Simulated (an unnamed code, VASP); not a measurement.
Two plane-wave programs on AlIn2Sb3

```xyz
6
Lattice="5.6429 0.0000 0.0000 0.0000 5.6429 0.0000 0.0000 0.0000 5.7242" Properties=species:S:1:pos:R:3 pbc="T T T"
Al    0.0000    0.0000    2.8621
In    0.0000    2.8214    2.8621
In    2.8214    0.0000    2.8621
Sb    0.0000    0.0000    0.0000
Sb    2.8214    2.8214    2.8621
Sb    2.8214    2.8214    0.0000
```

Alike in both runs: task relaxation of cell and atoms; functional PBE; k mesh 4 × 4 × 4; occupations gaussian, width 0.1 eV; no spin polarisation.

|  | VASP | unnamed code |
| --- | --- | --- |
| version | VASP 6.6.1 | unnamed code |
| potentials or method | VASP PAW PBE potentials, release 64 (Al, In_d, Sb) | scalar-relativistic, plane waves, PAW |
| plane-wave cutoff (eV) | 600 | 420 |
| valence electrons in the cell | 44 | 74 |

VASP gave:

| Quantity | Value |
| --- | --- |
| gap on the k mesh at the Fermi level, each at its own relaxed structure (eV) | none |
| relaxed volume (Å³/atom) | 32.13 |
| relaxed length of the cell vector where the two differ most in proportion (Å) | 5.803 |

Problem. Estimate the unnamed code's values.

Solution. gap on the k mesh at the Fermi level, each at its own relaxed structure (eV): none; relaxed volume (Å³/atom): 32.35; relaxed length of the cell vector where the two differ most in proportion (Å): 5.822.

A gap of «none» marks a metal or a gap that the smearing closes. VASP's potentials hold 44 valence electrons a cell and the unnamed code's 74, so a difference there can come from the potentials and not from the codes.

Spin-orbit coupling is off throughout.

Time and hardware:

- unnamed code: 99 s of wall time on 1 thread of an Intel Xeon at 2.5 GHz (Skylake/Cascade Lake), started by `dft run input.yaml --threads 1 --pin off --max-ram 2560MiB --backend cpu --events-out ev --progress --plain --runs-dir out`.

Each run was timed once on a shared host, so it is rough. The unnamed code's time covers its whole relaxation, of 4 steps. The unnamed code was a development build.
